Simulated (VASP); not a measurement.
# GePt (Pnma) in VASP: a series of runs

GePt is run at these levels: PBE; tasks: single point.

Everything below comes from runs of VASP 6.6.1. Logs are shortened: lines on timing, memory, paths and dates and some standing lists are left out, and cuts for length are marked.

## (1) The cell of the first run

The structure is orthorhombic, space group Pnma (No. 62). The conventional cell has a = 5.828 Å, b = 3.744 Å, c = 6.191 Å, α = 90.00°, β = 90.00°, γ = 90.00°. Within 3.3 Å of Ge (site symmetry m) lie 6 Pt at 2.51 to 2.70 Å and 2 Ge at 3.07 Å. Pt (site symmetry m) has 6 Ge at 2.51 to 2.70 Å and 4 Pt at 3.00 to 3.04 Å within 3.3 Å.

## (2) Single point, PBE

INCAR reads:

```
SYSTEM = GePt
ALGO = Normal ; EDIFF = 1E-6
ENCUT = 520 ; GGA = PE
ISIF = 2 ; ISMEAR = 0
LASPH = .TRUE. ; LCHARG = .FALSE.
LREAL = .FALSE. ; LWAVE = .FALSE.
NBANDS = 58 ; NELM = 100
PREC = Accurate ; SIGMA = 0.1
```

KPOINTS reads:

```
k-points
0
G
  6 10 6
  0 0 0
```

POSCAR reads:

```
GePt
1.0
    5.8275222712      0.0000000000      0.0000000000
    0.0000000000      3.7443933808      0.0000000000
    0.0000000000      0.0000000000      6.1906795972
Ge Pt
4 4
Direct
    0.8132402243      0.7500000000      0.5874295293
    0.1867597757      0.2500000000      0.4125704707
    0.6867597757      0.2500000000      0.0874295293
    0.3132402243      0.7500000000      0.9125704707
    0.0019993815      0.7500000000      0.1929409302
    0.9980006185      0.2500000000      0.8070590698
    0.4980006185      0.2500000000      0.6929409302
    0.5019993815      0.7500000000      0.3070590698
```

Potentials or basis: VASP PAW PBE potentials, release 64 (Ge_d, Pt).

Command:

```sh
$ cat potpaw_PBE.64/Ge_d/POTCAR potpaw_PBE.64/Pt/POTCAR > POTCAR
$ mpirun -np 1 vasp_std > vasp.out
```

OUTCAR:

```text
SYSTEM = GePt
   EDIFF = 1E-6
   ENCUT = 520
   GGA = PE
   ISIF = 2
   ISMEAR = 0
   LASPH = .TRUE.
   LREAL = .FALSE.
   NELM = 100
   PREC = Accurate

 ion  position               nearest neighbor table
   1  0.813  0.750  0.587-   8 2.51   6 2.55   6 2.55   5 2.68   7 2.70   7 2.70
   2  0.187  0.250  0.413-   7 2.51   5 2.55   5 2.55   6 2.68   8 2.70   8 2.70
   3  0.687  0.250  0.087-   6 2.51   8 2.55   8 2.55   7 2.68   5 2.70   5 2.70
   4  0.313  0.750  0.913-   5 2.51   7 2.55   7 2.55   8 2.68   6 2.70   6 2.70
   5  0.002  0.750  0.193-   4 2.51   2 2.55   2 2.55   1 2.68   3 2.70   3 2.70   8 3.00   8 3.00
                             6 3.04   6 3.04
   6  0.998  0.250  0.807-   3 2.51   1 2.55   1 2.55   2 2.68   4 2.70   4 2.70   7 3.00   7 3.00
                             5 3.04   5 3.04
   7  0.498  0.250  0.693-   2 2.51   4 2.55   4 2.55   3 2.68   1 2.70   1 2.70   6 3.00   6 3.00
                             8 3.04   8 3.04
   8  0.502  0.750  0.307-   1 2.51   3 2.55   3 2.55   4 2.68   2 2.70   2 2.70   5 3.00   5 3.00
                             7 3.04   7 3.04

  LATTYP: Found a simple orthorhombic cell.
 ALAT       =     3.7443933808
 B/A-ratio  =     1.5563328098
 C/A-ratio  =     1.6533197684

  Lattice vectors:

 A1 = (   0.0000000000,  -3.7443933808,   0.0000000000)
 A2 = (   5.8275222712,   0.0000000000,   0.0000000000)
 A3 = (   0.0000000000,   0.0000000000,   6.1906795972)

Analysis of symmetry for initial positions (statically):
=====================================================================
 Subroutine PRICEL returns:
 Original cell was already a primitive cell.

 Routine SETGRP: Setting up the symmetry group for a
 simple orthorhombic supercell.

 Subroutine GETGRP returns: Found  8 space group operations
 (whereof  2 operations were pure point group operations)
 out of a pool of  8 trial point group operations.

The static configuration has the point symmetry S_2 .
 The point group associated with its full space group is D_2h.

Analysis of symmetry for dynamics (positions and initial velocities):
=====================================================================
 Subroutine PRICEL returns:
 Original cell was already a primitive cell.

 Routine SETGRP: Setting up the symmetry group for a
 simple orthorhombic supercell.

 Subroutine GETGRP returns: Found  8 space group operations
 (whereof  2 operations were pure point group operations)
 out of a pool of  8 trial point group operations.

The dynamic configuration has the point symmetry S_2 .
 The point group associated with its full space group is D_2h.

 Subroutine INISYM returns: Found  8 space group operations
 (whereof  2 operations are pure point group operations),
 and found     1 'primitive' translations

----------------------------------------------------------------------------------------

                                     Primitive cell

  volume of cell :     135.0839

  direct lattice vectors                    reciprocal lattice vectors
     5.827522271  0.000000000  0.000000000     0.171599516  0.000000000  0.000000000
     0.000000000  3.744393381  0.000000000     0.000000000  0.267065957  0.000000000
     0.000000000  0.000000000  6.190679597     0.000000000  0.000000000  0.161533154

  length of vectors
     5.827522271  3.744393381  6.190679597     0.171599516  0.267065957  0.161533154

  position of ions in fractional coordinates (direct lattice)
     0.813240224  0.750000000  0.587429529
     0.186759776  0.250000000  0.412570471
     0.686759776  0.250000000  0.087429529
     0.313240224  0.750000000  0.912570471
     0.001999381  0.750000000  0.192940930
     0.998000619  0.250000000  0.807059070
     0.498000619  0.250000000  0.692940930
     0.501999381  0.750000000  0.307059070

  ion indices of the primitive-cell ions
   primitive index   ion index
                 1           1
                 2           2
                 3           3
                 4           4
                 5           5
                 6           6
                 7           7
                 8           8

----------------------------------------------------------------------------------------

 KPOINTS: k-points

Automatic generation of k-mesh.
 Grid dimensions read from file:
 generate k-points for:    6   10    6

 Generating k-lattice:

  Cartesian coordinates                     Fractional coordinates (reciprocal lattice)
     0.028599919  0.000000000  0.000000000     0.166666667  0.000000000  0.000000000
     0.000000000  0.026706596  0.000000000     0.000000000  0.100000000  0.000000000
     0.000000000  0.000000000  0.026922192     0.000000000  0.000000000  0.166666667

  Length of vectors
     0.028599919  0.026706596  0.026922192

  Shift w.r.t. Gamma in fractional coordinates (k-lattice)
     0.000000000  0.000000000  0.000000000

 Subroutine IBZKPT returns following result:
 ===========================================

 Found     96 irreducible k-points:

 Following reciprocal coordinates:
            Coordinates               Weight
  0.000000  0.000000  0.000000      1.000000
  0.166667  0.000000  0.000000      2.000000
  0.333333  0.000000  0.000000      2.000000
  0.500000  0.000000  0.000000      1.000000
  0.000000  0.100000  0.000000      2.000000
  0.166667  0.100000  0.000000      4.000000
[... 16 lines left out ...]
  0.333333  0.500000  0.000000      2.000000
  0.500000  0.500000  0.000000      1.000000
 [... further k-points ...]
   k-points           NKPTS =     96   k-points in BZ     NKDIM =     96   number of bands    NBANDS=     58
   number of dos      NEDOS =    301   number of ions     NIONS =      8
   total plane-waves  NPLWV =  64512
   dimension x,y,z NGX =    48 NGY =   28 NGZ =   48
   dimension x,y,z NGXF=    96 NGYF=   56 NGZF=   96
   ions per type =               4   4
   NGX,Y,Z   is equivalent  to a cutoff of  13.69, 12.43, 12.89 a.u.
   NGXF,Y,Z  is equivalent  to a cutoff of  27.39, 24.86, 25.78 a.u.
 SYSTEM =  GePt
   PREC   = accura    normal or accurate (medium, high low for compatibility)
   ISTART =      0    job   : 0-new  1-cont  2-samecut
   ICHARG =      2    charge: 1-file 2-atom 10-const
   ISPIN  =      1    spin polarized calculation?
   LNONCOLLINEAR =      F non collinear calculations
   LSORBIT =      F    spin-orbit coupling
   LASPH  =      T    aspherical Exc in radial PAW
   ENCUT  =  520.0 eV  38.22 Ry    6.18 a.u.  10.84  6.96 11.51*2*pi/ulx,y,z
   NELM   =    100;   NELMIN=  2; NELMDL= -5     # of ELM steps
   EDIFF  = 0.1E-05   stopping-criterion for ELM
   LREAL  =      F    real-space projection
   EDIFFG = 0.1E-04   stopping-criterion for IOM
   NSW    =      0    number of steps for IOM
   IBRION =     -1    ionic relax: 0-MD 1-quasi-New 2-CG
   NFREE  =      0    steps in history (QN), initial steepest desc. (CG)
   ISIF   =      2    stress and relaxation
   ISYM   =      2    0-nonsym 1-usesym 2-fastsym
   POTIM  = 0.5000    time-step for ionic-motion
   TEBEG  =    0.0;   TEEND  =   0.0 temperature during run
   PSTRESS=    0.0 pullay stress
   NELECT =      96.0000    total number of electrons
   NUPDOWN=      -1.0000    fix difference up-down
   EMIN   =  10.00;   EMAX   =-10.00  energy-range for DOS
   EFERMI =   0.00;   METHOD = LEGACY
   ISMEAR =     0;   SIGMA  =   0.10  broadening in eV -4-tet -1-fermi 0-gaus
   EFERMI_NEDOS =   21; number of points for ismear=-14 and -15
   IALGO  =     38    algorithm
   IMIX   =      4    mixing-type and parameters
     AMIX     =   0.40;   BMIX     =  1.00
     AMIX_MAG =   1.60;   BMIX_MAG =  1.00
  volume/ion in A,a.u.               =      16.89       113.95
  Fermi-wavevector in a.u.,A,eV,Ry     =   1.460934  2.760765 29.039306  2.134329
  Thomas-Fermi vector in A             =   2.577325
   LORBIT       =      0    0 simple, 1 ext, 2 COOP (PROOUT), +10 PAW based schemes
   GGA     = PE    functional components
   LHFCALC =     F    Hartree Fock is set to
   AEXX    =    0.0000 exact exchange contribution
   IVDW    =     0    specifies the selected vdW correction
   LEPSILON=     F    determine dielectric tensor
   LRPA    =     F    only Hartree local field effects (RPA)
 non-spin polarized calculation
 Gauss-broadening in eV      SIGMA  =   0.10
  energy-cutoff  :      520.00
  volume of cell :      135.08
 maximum number of plane-waves:      3676
 NGX is ok and might be reduce to    48

 number of electron      95.9999965 magnetization

 Free energy of the ion-electron system (eV)
  ---------------------------------------------------
  ext. energy  EPLUGINS =         0.00000000
  ---------------------------------------------------
  free energy    TOTEN  =       -46.18569170 eV

  energy without entropy =      -46.17486274  energy(sigma->0) =      -46.18027722

 E-fermi :   9.0878     XC(G=0): -12.2100

 val. band max:        9.0701496998   @ k =   0.1667   0.5000   0.1667
 cond. band min:       9.1004832495   @ k =   0.5000   0.2000   0.3333
 fundamental gap:      0.0303335498
 Fermi energy:         9.0878322721

 k-point     1 :       0.0000    0.0000    0.0000
  band No.  band energies     occupation
      1     -16.0299      2.00000
      2     -16.0229      2.00000
      3     -16.0229      2.00000
      4     -16.0199      2.00000
      5     -16.0095      2.00000
      6     -15.9995      2.00000
[... 50 lines left out ...]
     57      14.0978      0.00000
     58      14.5208      0.00000

 k-point     2 :       0.1667    0.0000    0.0000
  band No.  band energies     occupation
      1     -16.0294      2.00000
      2     -16.0232      2.00000
      3     -16.0224      2.00000
      4     -16.0198      2.00000
      5     -16.0091      2.00000
      6     -16.0003      2.00000
[... 50 lines left out ...]
     57      14.3857      0.00000
     58      14.6811      0.00000
[... 1279 lines left out ...]
     57      14.9754      0.00000
     58      15.0238      0.00000

 k-point    24 :       0.5000    0.5000    0.0000
  band No.  band energies     occupation
      1     -16.0181      2.00000
      2     -16.0181      2.00000
      3     -16.0181      2.00000
      4     -16.0181      2.00000
      5     -16.0009      2.00000
      6     -16.0009      2.00000
[... 50 lines left out ...]
     57      15.3353      0.00000
     58      15.3353      0.00000

 [... further k-points ...]

------------------------ aborting loop because EDIFF is reached ----------------------------------------

  FORCE on cell =-STRESS in cart. coord.  units (eV):
  Direction    XX          YY          ZZ          XY          YZ          ZX
  --------------------------------------------------------------------------------------
  -------------------------------------------------------------------------------------
  Total       -0.0068067     -0.0527554     -0.0266856     -0.0000000      0.0000000      0.0000000
  in kB       -0.0807314     -0.6257110     -0.3165073     -0.0000000      0.0000000      0.0000000
  external PRESSURE =      -0.3409832 kB  Pullay stress =       0.0000000 kB

 VOLUME and BASIS-vectors are now :
 -----------------------------------------------------------------------------
  energy-cutoff  :      520.00
  volume of cell :      135.08
      direct lattice vectors                 reciprocal lattice vectors
     5.827522271  0.000000000  0.000000000     0.171599516  0.000000000  0.000000000
     0.000000000  3.744393381  0.000000000     0.000000000  0.267065957  0.000000000
     0.000000000  0.000000000  6.190679597     0.000000000  0.000000000  0.161533154

 POSITION                                       TOTAL-FORCE (eV/Angst)
 -----------------------------------------------------------------------------------
      4.73918      2.80830      3.63659         0.003480      0.000000      0.005867
      1.08835      0.93610      2.55409        -0.003480     -0.000000     -0.005867
      4.00211      0.93610      0.54125        -0.003480      0.000000      0.005867
      1.82541      2.80830      5.64943         0.003480     -0.000000     -0.005867
      0.01165      2.80830      1.19444        -0.008871      0.000000      0.003266
      5.81587      0.93610      4.99624         0.008871     -0.000000     -0.003266
      2.90211      0.93610      4.28978         0.008871     -0.000000      0.003266
      2.92541      2.80830      1.90090        -0.008871      0.000000     -0.003266
 -----------------------------------------------------------------------------------
    total drift:                                0.000000     -0.000000      0.000000

  FREE ENERGIE OF THE ION-ELECTRON SYSTEM (eV)
  ---------------------------------------------------
  free  energy   TOTEN  =       -46.1856916981 eV

  energy  without entropy=      -46.1748627411  energy(sigma->0) =      -46.18027722
```

Run time: 15 min. Hardware: 1 thread of Intel Xeon 8259CL, shared host; peak memory 0.64 GiB.

What came out:

```
Free energy            : -46.1857 eV
Pressure               : 0.0 GPa
Largest force          : 0.009 eV/Å
Band gap on the k mesh : zero (bands 48 and 49 overlap by 1.36 eV)
```

Forces in eV/Å, atoms in the order of the input:
```
Ge   0.003  0.000  0.006
Ge  -0.003  0.000 -0.006
Ge  -0.003  0.000  0.006
Ge   0.003  0.000 -0.006
Pt  -0.009  0.000  0.003
Pt   0.009  0.000 -0.003
Pt   0.009  0.000  0.003
Pt  -0.009  0.000 -0.003
```

Caveat: spin-orbit coupling is left out, which moves the levels of the heavy elements.

## (3) Single point, PBE

This run uses another cell than the first one, of 16.14 Å³/atom.

INCAR reads:

```
SYSTEM = GePt
ALGO     = Normal         ! electronic algorithm
EDIFF    = 1E-7           ! SCF threshold, eV
ENCUT    = 520            ! plane-wave cutoff, eV
GGA      = PE             ! functional
ISIF     = 2              ! what is computed and relaxed
ISMEAR   = 0              ! smearing method
LASPH    = .TRUE.         ! aspherical terms in the spheres
LCHARG   = .FALSE.        ! write CHGCAR
LREAL    = .FALSE.        ! projectors in reciprocal space
LWAVE    = .FALSE.        ! write WAVECAR
NBANDS   = 58             ! bands
NELM     = 60             ! most SCF steps
PREC     = Accurate       ! precision mode
SIGMA    = 0.1            ! smearing width, eV
```

KPOINTS reads:

```
k-points
0
G
  4 6 4
  0 0 0
```

POSCAR reads:

```
GePt
1.0
    5.7319998700      0.0000000000      0.0000000000
    0.0000000000      3.7009999800      0.0000000000
    0.0000000000      0.0000000000      6.0879998200
Ge Pt
4 4
Direct
    0.8050000100      0.7500000000      0.5899999700
    0.1949999900      0.2500000000      0.4100000300
    0.6949999900      0.2500000000      0.0899999700
    0.3050000100      0.7500000000      0.9100000300
    0.9900000100      0.7500000000      0.1949999900
    0.0099999900      0.2500000000      0.8050000100
    0.5099999900      0.2500000000      0.6949999900
    0.4900000100      0.7500000000      0.3050000100
```

Potentials or basis: VASP PAW PBE potentials, release 64 (Ge_d, Pt).

Command:

```sh
$ cat potpaw_PBE.64/Ge_d/POTCAR potpaw_PBE.64/Pt/POTCAR > POTCAR
$ mpirun -np 1 vasp_std > vasp.out
```

Run time: 3.6 min. Hardware: 1 thread of Intel Xeon Platinum 8259CL at 2.50GHz (Skylake/Cascade Lake), shared host; peak memory 0.37 GiB.

It converged, with:

```
Free energy            : -45.9944 eV
Pressure               : 8.0 GPa
Largest force          : 0.470 eV/Å
Band gap on the k mesh : zero (bands 48 and 49 overlap by 1.13 eV)
```

Forces in eV/Å, atoms in the order of the input:
```
Ge   0.462  0.000 -0.085
Ge  -0.462  0.000  0.085
Ge  -0.462  0.000 -0.085
Ge   0.462  0.000  0.085
Pt   0.194  0.000  0.000
Pt  -0.194  0.000  0.000
Pt  -0.194  0.000  0.000
Pt   0.194  0.000  0.000
```

Stress tensor (GPa, compression positive):
```
8.79 0.00 0.00
0.00 7.88 0.00
0.00 0.00 7.24
```

Levels at points of the mesh, in eV from the Fermi level:
| k point | band 45 | band 46 | band 47 | band 48 | band 49 | band 50 | band 51 | band 52 |
| --- | --- | --- | --- | --- | --- | --- | --- | --- |
| (0.00, 0.00, 0.00) | -2.33 | -1.59 | -1.53 | -0.96 | 0.80 | 0.93 | 2.65 | 3.23 |
| (0.50, 0.00, 0.00) | -2.53 | -2.53 | -0.14 | -0.14 | 1.40 | 1.40 | 2.43 | 2.43 |
| (0.00, 0.50, 0.00) | -2.60 | -2.60 | -1.69 | -1.69 | -0.19 | -0.19 | 1.90 | 1.90 |
| (0.50, 0.50, 0.00) | -1.91 | -1.91 | -1.91 | -1.91 | 0.59 | 0.59 | 0.59 | 0.59 |
| (0.00, 0.00, 0.50) | -1.85 | -1.85 | 0.05 | 0.05 | 0.89 | 0.89 | 2.01 | 2.01 |
| (0.50, 0.00, 0.50) | -1.31 | -1.31 | 0.71 | 0.71 | 1.68 | 1.68 | 2.62 | 2.62 |
| (0.00, 0.50, 0.50) | -2.52 | -2.52 | -2.30 | -2.30 | 0.63 | 0.63 | 1.09 | 1.09 |
| (0.50, 0.50, 0.50) | -2.45 | -2.45 | -2.45 | -2.45 | 2.60 | 2.60 | 2.60 | 2.60 |

Caveat: the cell stands under pressure; spin-orbit coupling is left out, which moves the levels of the heavy elements.

## (4) Single point, PBE

This run uses another cell than the first one, of 16.85 Å³/atom.

INCAR reads:

```
SYSTEM = GePt
  PREC = Accurate
  ENCUT = 520
  EDIFF = 1E-7
  ISMEAR = 0
  SIGMA = 0.1
  LREAL = .FALSE.
  LASPH = .TRUE.
  NELM = 100
  ALGO = Normal
  ISIF = 2
  LWAVE = .FALSE.
  LCHARG = .FALSE.
  GGA = PE
  NBANDS = 58
```

KPOINTS reads:

```
regular mesh
0
G
  4 6 4
  0 0 0
```

POSCAR reads:

```
GePt
1.0
    5.8232573712      0.0000000000      0.0000000000
    0.0000000000      3.7466272714      0.0000000000
    0.0000000000      0.0000000000      6.1775599937
Ge Pt
4 4
Direct
    0.8136664328      0.7500000000      0.5878018292
    0.1863335672      0.2500000000      0.4121981708
    0.6863335672      0.2500000000      0.0878018292
    0.3136664328      0.7500000000      0.9121981708
    1.0017472872      0.7500000000      0.1920682701
   -0.0017472872      0.2500000000      0.8079317299
    0.4982527128      0.2500000000      0.6920682701
    0.5017472872      0.7500000000      0.3079317299
```

Command:

```sh
$ cat potpaw_PBE.64/Ge_d/POTCAR potpaw_PBE.64/Pt/POTCAR > POTCAR
$ mpirun -np 1 vasp_std > vasp.out
```

Run time: 3.8 min. Hardware: 1 thread of Intel Xeon Platinum 8259CL at 2.50GHz (Skylake/Cascade Lake), shared host; peak memory 0.38 GiB.

It converged, with:

```
Free energy            : -46.2009 eV
Pressure               : 0.1 GPa
Largest force          : 0.040 eV/Å
Band gap on the k mesh : zero (bands 48 and 49 overlap by 1.16 eV)
```

Forces in eV/Å, atoms in the order of the input:
```
Ge   0.040  0.000  0.005
Ge  -0.040  0.000 -0.005
Ge  -0.040  0.000  0.005
Ge   0.040  0.000 -0.005
Pt  -0.009  0.000  0.030
Pt   0.009  0.000 -0.030
Pt   0.009  0.000  0.030
Pt  -0.009  0.000 -0.030
```

Stress tensor (GPa, compression positive):
```
0.27 0.00 0.00
0.00 0.03 0.00
0.00 0.00 0.08
```

Levels at points of the mesh, in eV from the Fermi level:
| k point | band 46 | band 47 | band 48 | band 49 | band 50 | band 51 |
| --- | --- | --- | --- | --- | --- | --- |
| (0.00, 0.00, 0.00) | -1.36 | -1.30 | -0.90 | 0.65 | 0.79 | 3.00 |
| (0.50, 0.00, 0.00) | -2.35 | -0.02 | -0.02 | 1.36 | 1.36 | 2.24 |
| (0.00, 0.50, 0.00) | -2.40 | -1.51 | -1.51 | -0.14 | -0.14 | 2.01 |
| (0.50, 0.50, 0.00) | -1.79 | -1.79 | -1.79 | 0.58 | 0.58 | 0.58 |
| (0.00, 0.00, 0.50) | -1.75 | 0.00 | 0.00 | 1.11 | 1.11 | 1.81 |
| (0.50, 0.00, 0.50) | -1.30 | 0.71 | 0.71 | 1.72 | 1.72 | 2.63 |
| (0.00, 0.50, 0.50) | -2.35 | -2.04 | -2.04 | 0.49 | 0.49 | 0.97 |
| (0.50, 0.50, 0.50) | -2.34 | -2.34 | -2.34 | 2.40 | 2.40 | 2.40 |

Caveat: spin-orbit coupling is left out, which moves the levels of the heavy elements.

## (5) Summary

| cell | k mesh | gap on the mesh (eV) | pressure (GPa) | largest force (eV/Å) |
| --- | --- | --- | --- | --- |
| a = 5.828, b = 3.744, c = 6.191 Å, 8 atoms, atomic positions A | 6 × 10 × 6 | none | 0.0 | 0.01 |
| a = 5.732, b = 3.701, c = 6.088 Å, 8 atoms, atomic positions B | 4 × 6 × 4 | none | 8.0 | 0.47 |
| a = 5.823, b = 3.747, c = 6.178 Å, 8 atoms, atomic positions C | 4 × 6 × 4 | none | 0.1 | 0.04 |

Alike in all rows: task single point; level PBE; potentials or basis VASP PAW PBE potentials, release 64 (Ge_d, Pt); no spin polarisation; cutoff (eV) 520; smearing gaussian 0.1 eV.

Caveats: spin-orbit coupling is left out, which moves the levels of the heavy elements; the cell stands under pressure (at least some runs).

Total energies depend on the potentials used, so only differences within one code and one set of settings carry meaning.

The gap in the log of VASP goes by the Fermi energy; the results here count the filled bands.